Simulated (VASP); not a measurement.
Write the native input for VASP 6.6.1 that does the following.

```yaml
Task: single point
Functional: PBE
Potentials_or_basis: VASP PAW PBE potentials, release 64 (Ra_sv, F)
Cutoff: 520 eV
k_mesh: 4 × 4 × 4
Occupations: gaussian, width 0.01 eV
Spin: no spin polarisation
Dipole_correction: no
Further_INCAR_settings: ALGO = Normal; EDIFF = 1e-06; NBANDS = 19
```

The structure of RaF2 lies in POSCAR:

```
RaF2
1.0
    0.0000000000      3.1840000000      3.1840000000
    3.1840000000      0.0000000000      3.1840000000
    3.1840000000      3.1840000000      0.0000000000
Ra F
1 2
Direct
    0.9999300000      0.9982100000      0.0075300000
    0.2593000000      0.2508400000      0.2482200000
    0.7507500000      0.7482400000      0.7475200000
```

The input as run:

INCAR

```
SYSTEM = RaF2
PREC = Accurate
ENCUT = 520
EDIFF = 1E-6
ISMEAR = 0
SIGMA = 0.01
LREAL = .False.
LASPH = .True.
NELM = 100
ALGO = Normal
ISIF = 2
LWAVE = .False.
LCHARG = .False.
GGA = PE
NBANDS = 19
```

KPOINTS

```
regular mesh
0
Gamma
  4 4 4
  0 0 0
```

Potentials or basis: VASP PAW PBE potentials, release 64 (Ra_sv, F).

Command:

```console
$ cat potpaw_PBE.64/Ra_sv/POTCAR potpaw_PBE.64/F/POTCAR > POTCAR
$ mpirun -np 1 vasp_std > vasp.out
```

It gave:

```yaml
Pressure: 1.8 GPa
Largest_force: 0.129 eV/Å
Band_gap_on_the_k_mesh: 6.05 eV (least direct gap 6.19 eV)
```

Caveat: the k points lie up to 0.43 Å⁻¹ apart; spin-orbit coupling is left out, which moves the levels of the heavy elements.

It took 39 s on 1 thread of AMD EPYC 9R45 96-Core Processor (Zen 5), on a shared host, peak memory 0.21 GiB.
